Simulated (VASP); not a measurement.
# CO2 (I-42d) in VASP: dielectric tensor with PBE

Aim: the dielectric tensor of CO2 with PBE.

All numbers are computed with VASP 6.6.1; they aren't measurements. Logs are shortened: lines on timing, memory, paths and dates and some standing lists are left out, and cuts for length are marked.

### Step 1. The cell of the first run

It takes space group I-42d (No. 122, tetragonal). Conventional cell: a = 3.949 Å, b = 3.949 Å, c = 6.028 Å, α = 90.00°, β = 90.00°, γ = 90.00°. O (site symmetry 2) has 2 C at 1.40 Å within 1.9 Å. Within 1.9 Å of C (site symmetry -4) lie 4 O at 1.40 Å.

### Step 2. Dielectric tensor, PBE

INCAR

```
SYSTEM = CO2
ALGO = Normal
EDIFF = 1E-8
ENCUT = 520
GGA = PE
ISIF = 2
ISMEAR = 0
LASPH = .True.
LCHARG = .False.
LEPSILON = .True.
LREAL = .False.
LWAVE = .False.
NELM = 60
PREC = Accurate
SIGMA = 0.01
```

KPOINTS

```
k-points
0
Gamma
  8 8 8
  0 0 0
```

POSCAR

```
CO2
1.0
   -1.9747270000      1.9747270000      3.0140580000
    1.9747270000     -1.9747270000      3.0140580000
    1.9747270000      1.9747270000     -3.0140580000
O C
4 2
Direct
    0.8750000000      0.9597980000      0.5847980000
    0.3750000000      0.2902020000      0.4152020000
    0.0402020000      0.6250000000      0.9152020000
    0.7097980000      0.1250000000      0.0847980000
    0.0000000000      0.0000000000      0.0000000000
    0.7500000000      0.2500000000      0.5000000000
```

Potentials or basis: VASP PAW PBE potentials, release 64 (O, C).

The run is started by

```
cat potpaw_PBE.64/O/POTCAR potpaw_PBE.64/C/POTCAR > POTCAR
mpirun -np 1 vasp_std > vasp.out
```

OUTCAR:

```text
SYSTEM = CO2
   EDIFF = 1E-8
   ENCUT = 520
   GGA = PE
   ISIF = 2
   ISMEAR = 0
   LASPH = .True.
   LEPSILON = .True.
   LREAL = .False.
   NELM = 60
   PREC = Accurate

 ion  position               nearest neighbor table
   1  0.875  0.960  0.585-   5 1.40   6 1.40
   2  0.375  0.290  0.415-   5 1.40   6 1.40
   3  0.040  0.625  0.915-   6 1.40   5 1.40
   4  0.710  0.125  0.085-   5 1.40   6 1.40
   5  0.000  0.000  0.000-   1 1.40   2 1.40   4 1.40   3 1.40
   6  0.750  0.250  0.500-   1 1.40   3 1.40   4 1.40   2 1.40

  LATTYP: Found a body centered tetragonal cell.
 ALAT       =     3.9494540000
 C/A-ratio  =     1.5263162959

  Lattice vectors:

 A1 = (  -1.9747270000,   1.9747270000,   3.0140580000)
 A2 = (   1.9747270000,  -1.9747270000,   3.0140580000)
 A3 = (   1.9747270000,   1.9747270000,  -3.0140580000)

Analysis of symmetry for initial positions (statically):
=====================================================================
 Subroutine PRICEL returns:
 Original cell was already a primitive cell.

 Routine SETGRP: Setting up the symmetry group for a
 body centered tetragonal supercell.

 Subroutine GETGRP returns: Found  8 space group operations
 (whereof  4 operations were pure point group operations)
 out of a pool of 16 trial point group operations.

The static configuration has the point symmetry S_4 .
 The point group associated with its full space group is D_2d.

Analysis of symmetry for dynamics (positions and initial velocities):
=====================================================================
 Subroutine PRICEL returns:
 Original cell was already a primitive cell.

 Routine SETGRP: Setting up the symmetry group for a
 body centered tetragonal supercell.

 Subroutine GETGRP returns: Found  8 space group operations
 (whereof  4 operations were pure point group operations)
 out of a pool of 16 trial point group operations.

The dynamic configuration has the point symmetry S_4 .
 The point group associated with its full space group is D_2d.

 Subroutine INISYM returns: Found  8 space group operations
 (whereof  4 operations are pure point group operations),
 and found     1 'primitive' translations

----------------------------------------------------------------------------------------

                                     Primitive cell

  volume of cell :      47.0138

  direct lattice vectors                    reciprocal lattice vectors
    -1.974727000  1.974727000  3.014058000     0.000000000  0.253199556  0.165889309
[... 727 lines left out ...]
  free  energy   TOTEN  =       -43.4270476490 eV

  energy  without entropy=      -43.4270476490  energy(sigma->0) =      -43.42704765

 HEAD OF MICROSCOPIC STATIC DIELECTRIC TENSOR (INDEPENDENT PARTICLE, excluding Hartree and local field effects)
 ------------------------------------------------------
           3.436282     0.000000     0.000000
           0.000000     3.436282     0.000000
           0.000000     0.000000     3.283792
 ------------------------------------------------------

 Free energy of the ion-electron system (eV)
  ---------------------------------------------------
  ---------------------------------------------------
  free energy    TOTEN  =        -0.30932063 eV

  energy without entropy =       -0.30932063

------------------------ aborting loop because EDIFF is reached ----------------------------------------

--------------------------------------- Ionic step        2  -------------------------------------------

------------------------ aborting loop because EDIFF is reached ----------------------------------------

--------------------------------------- Ionic step        3  -------------------------------------------

 Free energy of the ion-electron system (eV)
  ---------------------------------------------------
  ---------------------------------------------------
  free energy    TOTEN  =        -0.31136257 eV

  energy without entropy =       -0.31136257

------------------------ aborting loop because EDIFF is reached ----------------------------------------

 PIEZOELECTRIC TENSOR FIELD DIRECTION 3  (e Angst)
 -----------------------------------------------------------------------------
     0.00006 -1.79357  0.00000           (  0.00000 -0.08240  0.00000)
    -1.79357  0.00006  0.00000           ( -0.08240  0.00000  0.00000)
     0.00000  0.00000 -0.00027           (  0.00000  0.00000  0.00000)

 PIEZOELECTRIC TENSOR FIELD DIRECTION 3  (C/m^2)
 -----------------------------------------------------------------------------
     0.00002 -0.61123  0.00000
    -0.61123  0.00002  0.00000
     0.00000  0.00000 -0.00009

 MACROSCOPIC STATIC DIELECTRIC TENSOR (including local field effects in DFT)
 ------------------------------------------------------
           3.199546     0.000000     0.000000
           0.000000     3.199546     0.000000
           0.000000     0.000000     3.205296
 ------------------------------------------------------

 PIEZOELECTRIC TENSOR (including local field effects)  for field in x, y, z        (e  Angst)
          XX          YY          ZZ          XY          YZ          ZX
  --------------------------------------------------------------------------------
  x     0.00000     0.00000     0.00000     0.00000    -1.31029     0.00000
  y     0.00000     0.00000     0.00000     0.00000     0.00000    -1.31029
  z     0.00000     0.00000     0.00000    -1.79357     0.00000     0.00000

 PIEZOELECTRIC TENSOR (including local field effects)  for field in x, y, z        (C/m^2)
          XX          YY          ZZ          XY          YZ          ZX
  --------------------------------------------------------------------------------
  x     0.00000     0.00000     0.00000     0.00000    -0.44653     0.00000
  y     0.00000     0.00000     0.00000     0.00000     0.00000    -0.44653
  z     0.00000     0.00000     0.00000    -0.61123     0.00000     0.00000

 BORN EFFECTIVE CHARGES (including local field effects) (in |e|, cummulative output)
 ---------------------------------------------------------------------------------
 ion    1
    1    -0.92139     0.00000    -0.00000
    2     0.00000    -1.99984     0.87296
    3     0.00000     0.74064    -1.44233
 ion    2
    1    -0.92139     0.00000    -0.00000
    2     0.00000    -1.99984    -0.87296
    3     0.00000    -0.74064    -1.44233
 ion    3
    1    -1.99984     0.00000    -0.87296
    2     0.00000    -0.92139     0.00000
    3    -0.74064     0.00000    -1.44233
 ion    4
    1    -1.99984     0.00000     0.87296
    2     0.00000    -0.92139     0.00000
    3     0.74064     0.00000    -1.44233
 ion    5
    1     2.92123    -0.78935     0.00000
    2     0.78935     2.92123     0.00000
    3     0.00000     0.00000     2.88467
 ion    6
    1     2.92123     0.78935     0.00000
    2    -0.78935     2.92123     0.00000
    3     0.00000    -0.00000     2.88467
```

Wall time 6.1 min (1 thread of AMD EPYC 9R45 (Zen 5), shared host); peak memory 0.44 GiB.

Results:

```
Band gap on the k mesh                  : 7.66 eV (least direct gap 8.09 eV)
Electronic dielectric tensor (diagonal) : 3.20, 3.20, 3.21
Born charges (mean of the diagonal)     : O -1.45; C +2.91 e
```

Electronic dielectric tensor:
```
3.20 0.00 0.00
0.00 3.20 0.00
0.00 0.00 3.21
```

Born effective charge tensors (e):
atom 1, O
```
-0.92  0.00  0.00
 0.00 -2.00  0.87
 0.00  0.74 -1.44
```
atom 2, O
```
-0.92  0.00  0.00
 0.00 -2.00 -0.87
 0.00 -0.74 -1.44
```
atom 3, O
```
-2.00  0.00 -0.87
 0.00 -0.92  0.00
-0.74  0.00 -1.44
```
atom 4, O
```
-2.00  0.00  0.87
 0.00 -0.92  0.00
 0.74  0.00 -1.44
```
atom 5, C
```
 2.92 -0.79  0.00
 0.79  2.92  0.00
 0.00  0.00  2.88
```
atom 6, C
```
 2.92  0.79  0.00
-0.79  2.92  0.00
 0.00  0.00  2.88
```
